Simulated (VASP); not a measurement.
# Li16H (a cell with a defect) in VASP: relaxation of the atoms with LDA

Aim: the relaxation of the atoms of Li16H (a cell with a defect) with LDA.

All numbers are computed with VASP 6.6.1; they aren't measurements. Logs are shortened: lines on timing, memory, paths and dates and some standing lists are left out, and cuts for length are marked.

## (1) The cell of the first run

The cell holds a defect, 17 atoms: a = 6.980 Å, b = 6.980 Å, c = 6.980 Å, α = 90.00°, β = 90.00°, γ = 90.00°.

## (2) Relaxation of the atoms, LDA

INCAR reads:

```
SYSTEM = Li16H
PREC     = Accurate       ! precision mode
ENCUT    = 520            ! plane-wave cutoff, eV
EDIFF    = 1E-7           ! SCF threshold, eV
ISMEAR   = -1             ! smearing method
SIGMA    = 0.1            ! smearing width, eV
LREAL    = Auto         
LASPH    = .TRUE.         ! aspherical terms in the spheres
NELM     = 100            ! most SCF steps
ALGO     = Normal         ! electronic algorithm
ISIF     = 2              ! what is computed and relaxed
LWAVE    = .FALSE.        ! write WAVECAR
LCHARG   = .FALSE.        ! write CHGCAR
IBRION   = 2              ! ionic algorithm
NSW      = 45             ! ionic steps
EDIFFG   = -0.08          ! ionic threshold
```

KPOINTS reads:

```
Automatic mesh
0
G
  2 2 2
  0 0 0
```

POSCAR reads:

```
Li16H
1.0
    6.9800000000      0.0000000000      0.0000000000
    0.0000000000      6.9800000000      0.0000000000
    0.0000000000      0.0000000000      6.9800000000
Li H
16 1
Direct
    0.0000000000      0.0000000000      0.0000000000
    0.5000000000      0.0000000000      0.0000000000
    0.0000000000      0.5000000000      0.0000000000
    0.0000000000      0.0000000000      0.5000000000
    0.2500000000      0.2500000000      0.2500000000
    0.5000000000      0.5000000000      0.0000000000
    0.5000000000      0.0000000000      0.5000000000
    0.7500000000      0.2500000000      0.2500000000
    0.0000000000      0.5000000000      0.5000000000
    0.2500000000      0.7500000000      0.2500000000
    0.2500000000      0.2500000000      0.7500000000
    0.5000000000      0.5000000000      0.5000000000
    0.7500000000      0.7500000000      0.2500000000
    0.7500000000      0.2500000000      0.7500000000
    0.2500000000      0.7500000000      0.7500000000
    0.7500000000      0.7500000000      0.7500000000
    0.3843348000      0.7428730000      0.0143913000
```

Potentials or basis: VASP PAW LDA potentials, release 64 (Li_sv, H).

Launch:

```
> cat potpaw_LDA.64/Li_sv/POTCAR potpaw_LDA.64/H/POTCAR > POTCAR
> mpirun -np 1 vasp_std > vasp.out
```

OUTCAR:

```text
SYSTEM = Li16H
   PREC = Accurate
   ENCUT = 520
   EDIFF = 1E-7
   ISMEAR = -1
   LREAL = Auto
   LASPH = .TRUE.
   NELM = 100
   ISIF = 2
   IBRION = 2
   NSW = 45
   EDIFFG = -0.08

 ion  position               nearest neighbor table
   1  0.000  0.000  0.000-
   2  0.500  0.000  0.000-
   3  0.000  0.500  0.000-
   4  0.000  0.000  0.500-
   5  0.250  0.250  0.250-
   6  0.500  0.500  0.000-
[... 9 lines left out ...]
  16  0.750  0.750  0.750-
  17  0.384  0.743  0.014-

  LATTYP: Found a simple cubic cell.
 ALAT       =     6.9800000000

  Lattice vectors:

 A1 = (   6.9800000000,   0.0000000000,   0.0000000000)
 A2 = (   0.0000000000,   6.9800000000,   0.0000000000)
 A3 = (   0.0000000000,   0.0000000000,   6.9800000000)

Analysis of symmetry for initial positions (statically):
=====================================================================
 Subroutine PRICEL returns:
 Original cell was already a primitive cell.

 Routine SETGRP: Setting up the symmetry group for a
 simple cubic supercell.

 Subroutine GETGRP returns: Found  1 space group operations
 (whereof  1 operations were pure point group operations)
 out of a pool of 48 trial point group operations.

The static configuration has the point symmetry C_1 .

Analysis of symmetry for dynamics (positions and initial velocities):
=====================================================================
 Subroutine PRICEL returns:
 Original cell was already a primitive cell.

 Routine SETGRP: Setting up the symmetry group for a
 simple cubic supercell.

 Subroutine GETGRP returns: Found  1 space group operations
 (whereof  1 operations were pure point group operations)
 out of a pool of 48 trial point group operations.

The dynamic configuration has the point symmetry C_1 .

 Subroutine INISYM returns: Found  1 space group operations
 (whereof  1 operations are pure point group operations),
 and found     1 'primitive' translations

----------------------------------------------------------------------------------------

                                     Primitive cell

  volume of cell :     340.0684

  direct lattice vectors                    reciprocal lattice vectors
     6.980000000  0.000000000  0.000000000     0.143266476  0.000000000  0.000000000
     0.000000000  6.980000000  0.000000000     0.000000000  0.143266476  0.000000000
     0.000000000  0.000000000  6.980000000     0.000000000  0.000000000  0.143266476

  length of vectors
     6.980000000  6.980000000  6.980000000     0.143266476  0.143266476  0.143266476

  position of ions in fractional coordinates (direct lattice)
     0.000000000  0.000000000  0.000000000
     0.500000000  0.000000000  0.000000000
     0.000000000  0.500000000  0.000000000
     0.000000000  0.000000000  0.500000000
     0.250000000  0.250000000  0.250000000
     0.500000000  0.500000000  0.000000000
[... 9 lines left out ...]
     0.750000000  0.750000000  0.750000000
     0.384334800  0.742873000  0.014391300

  ion indices of the primitive-cell ions
   primitive index   ion index
                 1           1
                 2           2
                 3           3
                 4           4
                 5           5
                 6           6
[... 9 lines left out ...]
                16          16
                17          17

----------------------------------------------------------------------------------------

 KPOINTS: Automatic mesh

Automatic generation of k-mesh.
 Grid dimensions read from file:
 generate k-points for:    2    2    2

 Generating k-lattice:

  Cartesian coordinates                     Fractional coordinates (reciprocal lattice)
     0.071633238  0.000000000  0.000000000     0.500000000  0.000000000  0.000000000
     0.000000000  0.071633238  0.000000000     0.000000000  0.500000000  0.000000000
     0.000000000  0.000000000  0.071633238     0.000000000  0.000000000  0.500000000

  Length of vectors
     0.071633238  0.071633238  0.071633238

  Shift w.r.t. Gamma in fractional coordinates (k-lattice)
     0.000000000  0.000000000  0.000000000

 Subroutine IBZKPT returns following result:
 ===========================================

 Found      8 irreducible k-points:

 Following reciprocal coordinates:
            Coordinates               Weight
  0.000000  0.000000  0.000000      1.000000
  0.500000  0.000000  0.000000      1.000000
  0.000000  0.500000  0.000000      1.000000
  0.000000  0.000000  0.500000      1.000000
  0.500000  0.500000  0.000000      1.000000
  0.000000  0.500000  0.500000      1.000000
  0.500000  0.000000  0.500000      1.000000
  0.500000  0.500000  0.500000      1.000000
   k-points           NKPTS =      8   k-points in BZ     NKDIM =      8   number of bands    NBANDS=     33
   number of dos      NEDOS =    301   number of ions     NIONS =     17
   total plane-waves  NPLWV = 157464
   dimension x,y,z NGX =    54 NGY =   54 NGZ =   54
   dimension x,y,z NGXF=   108 NGYF=  108 NGZF=  108
   ions per type =              16   1
   NGX,Y,Z   is equivalent  to a cutoff of  12.86, 12.86, 12.86 a.u.
   NGXF,Y,Z  is equivalent  to a cutoff of  25.72, 25.72, 25.72 a.u.
 SYSTEM =  Li16H
   PREC   = accura    normal or accurate (medium, high low for compatibility)
   ISTART =      0    job   : 0-new  1-cont  2-samecut
   ICHARG =      2    charge: 1-file 2-atom 10-const
   ISPIN  =      1    spin polarized calculation?
   LNONCOLLINEAR =      F non collinear calculations
   LSORBIT =      F    spin-orbit coupling
   LASPH  =      T    aspherical Exc in radial PAW
   ENCUT  =  520.0 eV  38.22 Ry    6.18 a.u.  12.98 12.98 12.98*2*pi/ulx,y,z
   NELM   =    100;   NELMIN=  2; NELMDL= -5     # of ELM steps
   EDIFF  = 0.1E-06   stopping-criterion for ELM
   LREAL  =      T    real-space projection
   EDIFFG = -.8E-01   stopping-criterion for IOM
   NSW    =     45    number of steps for IOM
   IBRION =      2    ionic relax: 0-MD 1-quasi-New 2-CG
   NFREE  =      1    steps in history (QN), initial steepest desc. (CG)
   ISIF   =      2    stress and relaxation
   ISYM   =      2    0-nonsym 1-usesym 2-fastsym
   POTIM  = 0.5000    time-step for ionic-motion
   TEBEG  =    0.0;   TEEND  =   0.0 temperature during run
   PSTRESS=    0.0 pullay stress
   NELECT =      49.0000    total number of electrons
   NUPDOWN=      -1.0000    fix difference up-down
   EMIN   =  10.00;   EMAX   =-10.00  energy-range for DOS
   EFERMI =   0.00;   METHOD = LEGACY
   ISMEAR =    -1;   SIGMA  =   0.10  broadening in eV -4-tet -1-fermi 0-gaus
   EFERMI_NEDOS =   21; number of points for ismear=-14 and -15
   IALGO  =     38    algorithm
   IMIX   =      4    mixing-type and parameters
     AMIX     =   0.40;   BMIX     =  1.00
     AMIX_MAG =   1.60;   BMIX_MAG =  1.00
  volume/ion in A,a.u.               =      20.00       134.99
  Fermi-wavevector in a.u.,A,eV,Ry     =   0.858258  1.621873 10.022155  0.736608
  Thomas-Fermi vector in A             =   1.975436
   LORBIT       =      0    0 simple, 1 ext, 2 COOP (PROOUT), +10 PAW based schemes
   GGA     = CA    functional components
   LHFCALC =     F    Hartree Fock is set to
   AEXX    =    0.0000 exact exchange contribution
   IVDW    =     0    specifies the selected vdW correction
   LEPSILON=     F    determine dielectric tensor
   LRPA    =     F    only Hartree local field effects (RPA)
 conjugate gradient relaxation of ions
 non-spin polarized calculation
  energy-cutoff  :      520.00
  volume of cell :      340.07
 maximum number of plane-waves:      9124
 NGX is ok and might be reduce to    54

--------------------------------------- Ionic step        1  -------------------------------------------

 number of electron      48.9999921 magnetization

 Free energy of the ion-electron system (eV)
  ---------------------------------------------------
  ext. energy  EPLUGINS =         0.00000000
  ---------------------------------------------------
  free energy    TOTEN  =       -36.38104977 eV

  energy without entropy =      -35.99833368  energy(sigma->0) =      -36.18969173

------------------------ aborting loop because EDIFF is reached ----------------------------------------

  FORCE on cell =-STRESS in cart. coord.  units (eV):
  Direction    XX          YY          ZZ          XY          YZ          ZX
  --------------------------------------------------------------------------------------
  -------------------------------------------------------------------------------------
  Total       -3.5938159     -3.3270106     -3.4968435     -0.0879254      0.0173018     -0.1530117
  in kB      -16.9316837    -15.6746733    -16.4748135     -0.4142465      0.0815145     -0.7208897
  external PRESSURE =     -16.3603902 kB  Pullay stress =       0.0000000 kB

 VOLUME and BASIS-vectors are now :
 -----------------------------------------------------------------------------
  energy-cutoff  :      520.00
  volume of cell :      340.07
      direct lattice vectors                 reciprocal lattice vectors
     6.980000000  0.000000000  0.000000000     0.143266476  0.000000000  0.000000000
     0.000000000  6.980000000  0.000000000     0.000000000  0.143266476  0.000000000
     0.000000000  0.000000000  6.980000000     0.000000000  0.000000000  0.143266476
[... 171 lines left out ...]
      5.23939      5.23456      5.24119         0.010406     -0.002275      0.021951
      2.67250      5.23864      0.02684        -0.028928     -0.085955      0.012461
 -----------------------------------------------------------------------------------
    total drift:                               -0.002231     -0.004035      0.003471

  FREE ENERGIE OF THE ION-ELECTRON SYSTEM (eV)
  ---------------------------------------------------
  free  energy   TOTEN  =       -36.4436075204 eV

  energy  without entropy=      -36.0705784616  energy(sigma->0) =      -36.25709299

--------------------------------------- Ionic step        5  -------------------------------------------

 number of electron      48.9999945 magnetization

 Free energy of the ion-electron system (eV)
  ---------------------------------------------------
  ext. energy  EPLUGINS =         0.00000000
  ---------------------------------------------------
  free energy    TOTEN  =       -36.44506754 eV

  energy without entropy =      -36.07031054  energy(sigma->0) =      -36.25768904

 E-fermi :   0.3969     XC(G=0):  -7.0729

 val. band max:        0.3882856724   @ k =   0.5000   0.0000   0.5000
 cond. band min:       0.4424319373   @ k =   0.5000   0.0000   0.5000
 fundamental gap:      0.0541462649
 Fermi energy:         0.3968953307

 k-point     1 :       0.0000    0.0000    0.0000
  band No.  band energies     occupation
      1     -45.2751      2.00000
      2     -45.2710      2.00000
      3     -45.2602      2.00000
      4     -45.2590      2.00000
      5     -45.2236      2.00000
      6     -45.2187      2.00000
[... 303 lines left out ...]
      6.97608      3.49644      0.00069        -0.020724      0.009266      0.001909
      0.00038      6.97735      3.49056         0.042938     -0.039422      0.004093
      1.74036      1.74333      1.75054        -0.005390     -0.003185     -0.017855
      3.44604      3.54417      0.00699        -0.019344      0.026946      0.004603
[... 9 lines left out ...]
      5.23877      5.23462      5.24031         0.011961     -0.002392      0.022755
      2.67395      5.23101      0.03736        -0.030266     -0.047101     -0.026115
 -----------------------------------------------------------------------------------
    total drift:                               -0.004002     -0.000386      0.005520

  FREE ENERGIE OF THE ION-ELECTRON SYSTEM (eV)
  ---------------------------------------------------
  free  energy   TOTEN  =       -36.4450675417 eV

  energy  without entropy=      -36.0703105372  energy(sigma->0) =      -36.25768904

 reached required accuracy - stopping structural energy minimisation
```

Wall time 10 min (1 thread of Intel Xeon Platinum 8259CL at 2.50GHz (Skylake/Cascade Lake), shared host); peak memory 0.32 GiB.

Results:

```
Free energy                  : -36.4451 eV
Energy gained by relaxing    : 3.8 meV/atom
Ionic steps                  : 5
Largest force after relaxing : 0.062 eV/Å
Band gap on the k mesh       : zero (an odd number of electrons rules out a gap without spin polarisation)
```

Forces in eV/Å, atoms in the order of the input:
```
Li  -0.017 -0.013  0.002
Li   0.017  0.055  0.002
Li  -0.021  0.009  0.002
Li   0.043 -0.039  0.004
Li  -0.005 -0.003 -0.018
Li  -0.019  0.027  0.005
Li   0.005 -0.018  0.004
Li  -0.038 -0.005 -0.026
Li   0.042  0.032  0.004
Li   0.028 -0.002 -0.045
Li  -0.003 -0.002  0.023
Li   0.005  0.016  0.004
Li   0.013 -0.001 -0.015
Li  -0.045 -0.005  0.040
Li   0.014  0.000  0.017
Li   0.012 -0.002  0.023
H   -0.030 -0.047 -0.026
```

Step by step:
```csv
step,energy change (eV),largest force (eV/Å),pressure (GPa)
1,0.0000,0.3163,-1.64
2,-0.0128,0.2916,-1.62
3,-0.0435,0.2055,-1.59
4,-0.0626,0.1277,-1.48
5,-0.0640,0.0618,-1.51
```

Final structure:
```yaml
crystal:
  lattice:
    - [6.98000, 0.00000, 0.00000]
    - [0.00000, 6.98000, 0.00000]
    - [0.00000, 0.00000, 6.98000]
  atoms:
    - { symbol: Li, position: [0.99889, 0.99965, 0.00006] }
    - { symbol: Li, position: [0.49153, 0.98712, 0.00125] }
    - { symbol: Li, position: [0.99944, 0.50092, 0.00010] }
    - { symbol: Li, position: [0.00005, 0.99962, 0.50008] }
    - { symbol: Li, position: [0.24934, 0.24976, 0.25079] }
    - { symbol: Li, position: [0.49370, 0.50776, 0.00100] }
    - { symbol: Li, position: [0.50071, 0.00101, 0.50051] }
    - { symbol: Li, position: [0.75023, 0.24992, 0.24996] }
    - { symbol: Li, position: [0.99989, 0.50021, 0.50011] }
    - { symbol: Li, position: [0.25746, 0.74947, 0.24125] }
    - { symbol: Li, position: [0.24923, 0.24975, 0.74897] }
    - { symbol: Li, position: [0.50064, 0.49914, 0.50049] }
    - { symbol: Li, position: [0.74914, 0.74990, 0.24788] }
    - { symbol: Li, position: [0.74989, 0.24995, 0.75037] }
    - { symbol: Li, position: [0.26058, 0.74932, 0.76545] }
    - { symbol: Li, position: [0.75054, 0.74995, 0.75076] }
    - { symbol: H, position: [0.38309, 0.74943, 0.00535] }
```

Levels at points of the mesh, in eV from the Fermi level:
```tsv
k point	band 20	band 21	band 22	band 23	band 24	band 25	band 26	band 27	band 28	band 29
(0.00, 0.00, 0.00)	-1.02	-1.02	-0.99	-0.92	-0.25	0.32	0.32	0.33	0.33	0.35
(0.50, 0.00, 0.00)	-0.54	-0.53	-0.53	-0.49	-0.49	-0.47	-0.43	0.46	1.09	1.10
(0.00, 0.50, 0.00)	-0.57	-0.53	-0.53	-0.49	-0.48	-0.45	-0.43	0.66	1.05	1.12
(0.00, 0.00, 0.50)	-0.57	-0.53	-0.53	-0.49	-0.48	-0.45	-0.43	0.62	1.05	1.12
(0.50, 0.50, 0.00)	-2.17	-1.24	-0.01	0.05	0.07	0.08	0.09	0.11	0.12	1.37
(0.00, 0.50, 0.50)	-2.18	-1.20	-0.06	0.07	0.08	0.09	0.10	0.11	0.11	1.16
(0.50, 0.00, 0.50)	-2.17	-1.25	-0.01	0.05	0.06	0.08	0.08	0.11	0.12	1.42
(0.50, 0.50, 0.50)	-1.63	-1.62	-1.61	-1.57	-1.56	0.50	2.37	2.47	2.48	2.55
```

Caveat: the k points lie up to 0.45 Å⁻¹ apart, too coarse for converged energies and pressures of a metal; the cutoff is under 1.25 times the usual one of these potentials, so pressure, stress and relaxed cells hold a basis-set (Pulay) error; the relaxation stopped at a loose force limit of 0.08 eV/Å, so its end isn't a converged minimum.

The gap in the log of VASP goes by the Fermi energy; the results here count the filled bands.